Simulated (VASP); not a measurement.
**Ti: single point with PBEsol**

System: Ti, a slab with vacuum.

```
Ti
1.0
     2.90044    0.00000    0.00000
    -1.45022    5.23322    0.00000
     0.00000    0.00000   21.24351
Ti
6
Cartesian
  0.0000 4.6282 7.5000
  1.4502 3.0163 9.3363
  0.0000 0.6006 9.7036
  0.0000 4.2219 11.5399
  1.4502 1.8063 11.9072
  0.0000 0.1944 13.7435
```

This cell differs from its parent crystal: atoms taken out.

```
Program                : VASP 6.6.1
Task                   : single point
Functional             : PBEsol
Potentials or basis    : VASP PAW PBE potentials, release 64 (Ti_sv)
Cutoff                 : 450 eV
k mesh                 : 12 × 7 × 1
Occupations            : gaussian, width 0.1 eV
Spin                   : no spin polarisation
Dipole correction      : yes
Second try             : not_converged
Further INCAR settings : ALGO = Normal; EDIFF = 1e-06; NBANDS = 45; ISYM = 0; AMIX = 0.1; BMIX = 0.0001; NELMDL = -8
```

```
Largest force          : 1.180 eV/Å
Band gap on the k mesh : zero (bands 36 and 37 overlap by 0.54 eV)
```

Forces on the atoms (eV/Å):
```
Ti   0.000  0.049  1.177
Ti   0.000  0.435 -0.431
Ti   0.001 -0.350 -0.346
Ti   0.000  0.351  0.347
Ti   0.000 -0.435  0.432
Ti  -0.001 -0.049 -1.179
```

Levels at points of the mesh, in eV from the Fermi level:
```tsv
k point	band 33	band 34	band 35	band 36	band 37	band 38	band 39	band 40	band 41	band 42
(0.00, 0.00, 0.00)	-0.60	-0.28	0.01	0.07	0.29	0.44	0.65	0.95	1.03	1.08
(0.50, 0.00, 0.00)	-0.71	-0.44	-0.44	-0.29	-0.28	0.33	0.50	0.54	0.98	1.13
```

It took 8 min on 4 MPI ranks on AMD EPYC 7R43 64-Core Processor (Zen 3), on a shared host, peak memory 0.52 GiB a rank.

Caveat: the cell differs from its parent crystal (atoms taken out); the PAW data sets were made with another functional, which shifts forces and pressure a little.
